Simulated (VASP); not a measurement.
# AlO2 (P4mm) in VASP: single point with PBE

Aim: the single point of AlO2 with PBE.

Everything below comes from runs of VASP 6.6.1. Logs are shortened: lines on timing, memory, paths and dates and some standing lists are left out, and cuts for length are marked.

**1. The cell of the first run**

It takes space group P4mm (No. 99, tetragonal). The conventional cell has a = 2.599 Å, b = 2.599 Å, c = 4.984 Å, α = 90.00°, β = 90.00°, γ = 90.00°. Within 2.1 Å of Al (site symmetry 4mm) lie 5 O at 1.58 to 1.88 Å. O (site symmetry 4mm) has 1 Al at 1.58 Å within 2.1 Å. O (site symmetry 4mm) has 4 Al at 1.88 Å and 8 O at 2.19 to 2.60 Å within 2.6 Å.

The cell was generated, and may not be a known phase.

**2. Single point, PBE**

File INCAR:

```
SYSTEM = AlO2
PREC = Accurate ; ENCUT = 600
EDIFF = 1E-6 ; ISMEAR = 0
SIGMA = 0.1 ; LREAL = .False.
LASPH = .True. ; NELM = 120
ALGO = Normal ; ISIF = 2
LWAVE = .False. ; LCHARG = .False.
GGA = PE ; NBANDS = 14
GGA_COMPAT = .False.
```

File KPOINTS:

```
Automatic mesh
0
Gamma
  6 6 4
  0 0 0
```

File POSCAR:

```
AlO2
1.0
    2.5985980200      0.0000000000      0.0000000000
    0.0000000000      2.5985980200      0.0000000000
    0.0000000000      0.0000000000      4.9841482900
Al O
1 2
Direct
    0.0000000000      0.0000000000      0.5905896600
    0.0000000000      0.0000000000      0.9080660400
    0.5000000000      0.5000000000      0.6706403100
```

Potentials or basis: VASP PAW PBE potentials, release 64 (Al, O).

Started as:

```sh
> cat potpaw_PBE.64/Al/POTCAR potpaw_PBE.64/O/POTCAR > POTCAR
> mpirun -np 1 vasp_std > vasp.out
```

OUTCAR:

```text
SYSTEM = AlO2
   PREC = Accurate
   ENCUT = 600
   EDIFF = 1E-6
   ISMEAR = 0
   LREAL = .False.
   LASPH = .True.
   NELM = 120
   ISIF = 2
   GGA = PE

 ion  position               nearest neighbor table
   1  0.000  0.000  0.591-   2 1.58   3 1.88   3 1.88   3 1.88   3 1.88
   2  0.000  0.000  0.908-   1 1.58
   3  0.500  0.500  0.671-   1 1.88   1 1.88   1 1.88   1 1.88

  LATTYP: Found a simple tetragonal cell.
 ALAT       =     2.5985980200
 C/A-ratio  =     1.9180143491

  Lattice vectors:

 A1 = (   2.5985980200,   0.0000000000,   0.0000000000)
 A2 = (   0.0000000000,   2.5985980200,   0.0000000000)
 A3 = (   0.0000000000,   0.0000000000,   4.9841482900)

Analysis of symmetry for initial positions (statically):
=====================================================================
 Subroutine PRICEL returns:
 Original cell was already a primitive cell.

 Routine SETGRP: Setting up the symmetry group for a
 simple tetragonal supercell.

 Subroutine GETGRP returns: Found  8 space group operations
 (whereof  8 operations were pure point group operations)
 out of a pool of 16 trial point group operations.

The static configuration has the point symmetry C_4v.

Analysis of symmetry for dynamics (positions and initial velocities):
=====================================================================
 Subroutine PRICEL returns:
 Original cell was already a primitive cell.

 Routine SETGRP: Setting up the symmetry group for a
 simple tetragonal supercell.

 Subroutine GETGRP returns: Found  8 space group operations
 (whereof  8 operations were pure point group operations)
 out of a pool of 16 trial point group operations.

The dynamic configuration has the point symmetry C_4v.

 Subroutine INISYM returns: Found  8 space group operations
 (whereof  8 operations are pure point group operations),
 and found     1 'primitive' translations

----------------------------------------------------------------------------------------

                                     Primitive cell

  volume of cell :      33.6565

  direct lattice vectors                    reciprocal lattice vectors
     2.598598020  0.000000000  0.000000000     0.384822890  0.000000000  0.000000000
     0.000000000  2.598598020  0.000000000     0.000000000  0.384822890  0.000000000
     0.000000000  0.000000000  4.984148290     0.000000000  0.000000000  0.200636085

  length of vectors
     2.598598020  2.598598020  4.984148290     0.384822890  0.384822890  0.200636085

  position of ions in fractional coordinates (direct lattice)
     0.000000000  0.000000000  0.590589660
     0.000000000  0.000000000  0.908066040
     0.500000000  0.500000000  0.670640310

  ion indices of the primitive-cell ions
   primitive index   ion index
                 1           1
                 2           2
                 3           3

----------------------------------------------------------------------------------------

 KPOINTS: Automatic mesh

Automatic generation of k-mesh.
 Grid dimensions read from file:
 generate k-points for:    6    6    4

 Generating k-lattice:

  Cartesian coordinates                     Fractional coordinates (reciprocal lattice)
     0.064137148  0.000000000  0.000000000     0.166666667  0.000000000  0.000000000
     0.000000000  0.064137148  0.000000000     0.000000000  0.166666667  0.000000000
     0.000000000  0.000000000  0.050159021     0.000000000  0.000000000  0.250000000

  Length of vectors
     0.064137148  0.064137148  0.050159021

  Shift w.r.t. Gamma in fractional coordinates (k-lattice)
     0.000000000  0.000000000  0.000000000

 Subroutine IBZKPT returns following result:
 ===========================================

 Found     30 irreducible k-points:

 Following reciprocal coordinates:
            Coordinates               Weight
  0.000000  0.000000  0.000000      1.000000
  0.166667  0.000000  0.000000      4.000000
  0.333333  0.000000  0.000000      4.000000
  0.500000  0.000000  0.000000      2.000000
  0.166667  0.166667  0.000000      4.000000
  0.333333  0.166667  0.000000      8.000000
[... 16 lines left out ...]
  0.333333  0.000000  0.500000      4.000000
  0.500000  0.000000  0.500000      2.000000
 [... further k-points ...]
   k-points           NKPTS =     30   k-points in BZ     NKDIM =     30   number of bands    NBANDS=     14
   number of dos      NEDOS =    301   number of ions     NIONS =      3
   total plane-waves  NPLWV =  23040
   dimension x,y,z NGX =    24 NGY =   24 NGZ =   40
   dimension x,y,z NGXF=    48 NGYF=   48 NGZF=   80
   ions per type =               1   2
   NGX,Y,Z   is equivalent  to a cutoff of  15.35, 15.35, 13.34 a.u.
   NGXF,Y,Z  is equivalent  to a cutoff of  30.71, 30.71, 26.68 a.u.
 SYSTEM =  AlO2
   PREC   = accura    normal or accurate (medium, high low for compatibility)
   ISTART =      0    job   : 0-new  1-cont  2-samecut
   ICHARG =      2    charge: 1-file 2-atom 10-const
   ISPIN  =      1    spin polarized calculation?
   LNONCOLLINEAR =      F non collinear calculations
   LSORBIT =      F    spin-orbit coupling
   LASPH  =      T    aspherical Exc in radial PAW
   ENCUT  =  600.0 eV  44.10 Ry    6.64 a.u.   5.19  5.19  9.95*2*pi/ulx,y,z
   NELM   =    120;   NELMIN=  2; NELMDL= -5     # of ELM steps
   EDIFF  = 0.1E-05   stopping-criterion for ELM
   LREAL  =      F    real-space projection
   EDIFFG = 0.1E-04   stopping-criterion for IOM
   NSW    =      0    number of steps for IOM
   IBRION =     -1    ionic relax: 0-MD 1-quasi-New 2-CG
   NFREE  =      0    steps in history (QN), initial steepest desc. (CG)
   ISIF   =      2    stress and relaxation
   ISYM   =      2    0-nonsym 1-usesym 2-fastsym
   POTIM  = 0.5000    time-step for ionic-motion
   TEBEG  =    0.0;   TEEND  =   0.0 temperature during run
   PSTRESS=    0.0 pullay stress
   NELECT =      15.0000    total number of electrons
   NUPDOWN=      -1.0000    fix difference up-down
   EMIN   =  10.00;   EMAX   =-10.00  energy-range for DOS
   EFERMI =   0.00;   METHOD = LEGACY
   ISMEAR =     0;   SIGMA  =   0.10  broadening in eV -4-tet -1-fermi 0-gaus
   EFERMI_NEDOS =   21; number of points for ismear=-14 and -15
   IALGO  =     38    algorithm
   IMIX   =      4    mixing-type and parameters
     AMIX     =   0.40;   BMIX     =  1.00
     AMIX_MAG =   1.60;   BMIX_MAG =  1.00
  volume/ion in A,a.u.               =      11.22        75.71
  Fermi-wavevector in a.u.,A,eV,Ry     =   1.250496  2.363094 21.275967  1.563739
  Thomas-Fermi vector in A             =   2.384487
   LORBIT       =      0    0 simple, 1 ext, 2 COOP (PROOUT), +10 PAW based schemes
   GGA     = PE    functional components
   LHFCALC =     F    Hartree Fock is set to
   AEXX    =    0.0000 exact exchange contribution
   IVDW    =     0    specifies the selected vdW correction
   LEPSILON=     F    determine dielectric tensor
   LRPA    =     F    only Hartree local field effects (RPA)
 non-spin polarized calculation
 Gauss-broadening in eV      SIGMA  =   0.10
  energy-cutoff  :      600.00
  volume of cell :       33.66
 maximum number of plane-waves:      1140
 NGX is ok and might be reduce to    24

 number of electron      15.0000006 magnetization

 Free energy of the ion-electron system (eV)
  ---------------------------------------------------
  ext. energy  EPLUGINS =         0.00000000
  ---------------------------------------------------
  free energy    TOTEN  =       -14.43882221 eV

  energy without entropy =      -14.42016053  energy(sigma->0) =      -14.42949137

 E-fermi :   3.8835     XC(G=0):  -9.8458

 val. band max:        3.8689582350   @ k =   0.3333   0.1667   0.2500
 cond. band min:       3.9056810038   @ k =   0.1667   0.1667   0.5000
 fundamental gap:      0.0367227688
 Fermi energy:         3.8835053652

 k-point     1 :       0.0000    0.0000    0.0000
  band No.  band energies     occupation
      1     -18.1388      2.00000
      2     -12.7839      2.00000
      3      -2.0020      2.00000
      4      -0.7825      2.00000
      5      -0.7825      2.00000
      6       1.2584      2.00000
      7       4.4588      0.00000
      8       4.4588      0.00000
      9       4.5796      0.00000
     10      12.0280      0.00000
     11      13.6736      0.00000
     12      17.4381      0.00000
     13      19.7343      0.00000
     14      19.7343      0.00000

 k-point     2 :       0.1667    0.0000    0.0000
  band No.  band energies     occupation
      1     -17.7911      2.00000
      2     -12.8042      2.00000
      3      -2.6354      2.00000
      4      -1.3509      2.00000
      5      -0.6311      2.00000
      6       1.8237      2.00000
      7       3.1390      2.00000
      8       4.3648      0.00000
      9       5.5455      0.00000
     10      12.4673      0.00000
     11      13.7709      0.00000
     12      17.4327      0.00000
     13      18.4916      0.00000
     14      19.8990      0.00000

 k-point     3 :       0.3333    0.0000    0.0000
  band No.  band energies     occupation
      1     -16.9032      2.00000
      2     -13.0842      2.00000
      3      -4.1385      2.00000
      4      -1.4307      2.00000
      5      -0.2931      2.00000
      6       1.6249      2.00000
      7       2.9180      2.00000
      8       4.1325      0.00043
      9       6.2455      0.00000
     10      10.9076      0.00000
     11      13.8566      0.00000
     12      18.0037      0.00000
     13      19.8437      0.00000
     14      20.0411      0.00000

 k-point     4 :       0.5000    0.0000    0.0000
  band No.  band energies     occupation
      1     -16.2525      2.00000
      2     -13.4792      2.00000
      3      -4.6019      2.00000
      4      -1.8403      2.00000
      5      -0.1013      2.00000
      6       1.9704      2.00000
      7       2.8001      2.00000
      8       3.9882      0.13884
      9       6.5962      0.00000
     10       9.6383      0.00000
     11      14.0769      0.00000
     12      17.7695      0.00000
     13      19.6105      0.00000
     14      21.3902      0.00000

 k-point     5 :       0.1667    0.1667    0.0000
  band No.  band energies     occupation
      1     -17.4609      2.00000
      2     -12.7971      2.00000
      3      -2.4609      2.00000
      4      -2.0932      2.00000
      5      -1.1021      2.00000
      6       1.8287      2.00000
      7       3.4655      2.00000
      8       3.9441      0.39115
      9       5.7411      0.00000
     10      12.8468      0.00000
     11      14.1319      0.00000
[... 276 lines left out ...]
 k-point    22 :       0.1667    0.0000    0.5000
  band No.  band energies     occupation
      1     -17.7788      2.00000
      2     -12.8396      2.00000
      3      -2.7692      2.00000
      4      -0.9692      2.00000
      5      -0.6274      2.00000
      6       1.3712      2.00000
      7       3.4221      2.00000
      8       4.3541      0.00000
      9       5.7185      0.00000
     10      12.4115      0.00000
     11      13.1065      0.00000
     12      17.5101      0.00000
     13      18.2189      0.00000
     14      19.8325      0.00000

 k-point    23 :       0.3333    0.0000    0.5000
  band No.  band energies     occupation
      1     -16.8953      2.00000
      2     -13.0907      2.00000
      3      -4.2769      2.00000
      4      -1.4164      2.00000
      5      -0.2914      2.00000
      6       2.0958      2.00000
      7       2.8283      2.00000
      8       4.1293      0.00051
      9       6.0245      0.00000
     10      10.7780      0.00000
     11      14.5678      0.00000
     12      17.4805      0.00000
     13      18.6403      0.00000
     14      19.6946      0.00000

 k-point    24 :       0.5000    0.0000    0.5000
  band No.  band energies     occupation
      1     -16.2503      2.00000
      2     -13.4679      2.00000
      3      -4.7178      2.00000
      4      -1.9679      2.00000
      5      -0.1008      2.00000
      6       2.3434      2.00000
      7       3.1052      2.00000
      8       3.9889      0.13602
      9       6.2916      0.00000
     10       9.2284      0.00000
     11      15.8288      0.00000
     12      17.6581      0.00000
     13      18.0384      0.00000
     14      19.4822      0.00000

 [... further k-points ...]

------------------------ aborting loop because EDIFF is reached ----------------------------------------

  FORCE on cell =-STRESS in cart. coord.  units (eV):
  Direction    XX          YY          ZZ          XY          YZ          ZX
  --------------------------------------------------------------------------------------
  -------------------------------------------------------------------------------------
  Total        7.5917183      7.5917183     10.2390673      0.0000000      0.0000000     -0.0000000
  in kB      361.3944724    361.3944724    487.4182860      0.0000000      0.0000000     -0.0000000
  external PRESSURE =     403.4024103 kB  Pullay stress =       0.0000000 kB

 VOLUME and BASIS-vectors are now :
 -----------------------------------------------------------------------------
  energy-cutoff  :      600.00
  volume of cell :       33.66
      direct lattice vectors                 reciprocal lattice vectors
     2.598598020  0.000000000  0.000000000     0.384822890  0.000000000  0.000000000
     0.000000000  2.598598020  0.000000000     0.000000000  0.384822890  0.000000000
     0.000000000  0.000000000  4.984148290     0.000000000  0.000000000  0.200636085

 POSITION                                       TOTAL-FORCE (eV/Angst)
 -----------------------------------------------------------------------------------
      0.00000      0.00000      2.94359         0.000000      0.000000     -3.226551
      0.00000      0.00000      4.52594         0.000000      0.000000     10.282768
      1.29930      1.29930      3.34257        -0.000000     -0.000000     -7.056217
 -----------------------------------------------------------------------------------
    total drift:                                0.000000      0.000000     -0.001335

  FREE ENERGIE OF THE ION-ELECTRON SYSTEM (eV)
  ---------------------------------------------------
  free  energy   TOTEN  =       -14.4388222058 eV

  energy  without entropy=      -14.4201605331  energy(sigma->0) =      -14.42949137
```

Run time: 14 s. Hardware: 1 thread of Intel Xeon 8481C, shared host; peak memory 0.16 GiB.

What came out:

```
Free energy            : -14.4388 eV
Pressure               : 40.3 GPa
Largest force          : 10.283 eV/Å
Band gap on the k mesh : zero (an odd number of electrons rules out a gap without spin polarisation)
```

Forces on the atoms (eV/Å):
```
Al   0.000  0.000 -3.227
O    0.000  0.000 10.283
O    0.000  0.000 -7.056
```

Stress tensor (GPa, compression positive):
```
36.14  0.00  0.00
 0.00 36.14  0.00
 0.00  0.00 48.74
```

Levels at points of the mesh, in eV from the Fermi level:
```
           k point  band 5  band 6  band 7  band 8  band 9  band 10
(0.00, 0.00, 0.00)   -4.67   -2.63    0.58    0.58    0.70     8.14
(0.50, 0.00, 0.00)   -3.98   -1.91   -1.08    0.10    2.71     5.75
(0.50, 0.50, 0.00)   -3.51   -2.10   -1.33   -1.33    5.01     6.92
(0.00, 0.00, 0.50)   -4.66   -3.23    0.56    0.56    1.45     8.18
(0.50, 0.00, 0.50)   -3.98   -1.54   -0.78    0.11    2.41     5.34
(0.50, 0.50, 0.50)   -3.54   -2.23   -1.45   -1.45    5.51     7.25
```

Caveat: the k points lie up to 0.40 Å⁻¹ apart, too coarse for converged energies and pressures of a metal; an odd number of electrons without spin polarisation forces a metal; a magnetic or distorted state may lie lower.

The gap in the log of VASP goes by the Fermi energy; the results here count the filled bands.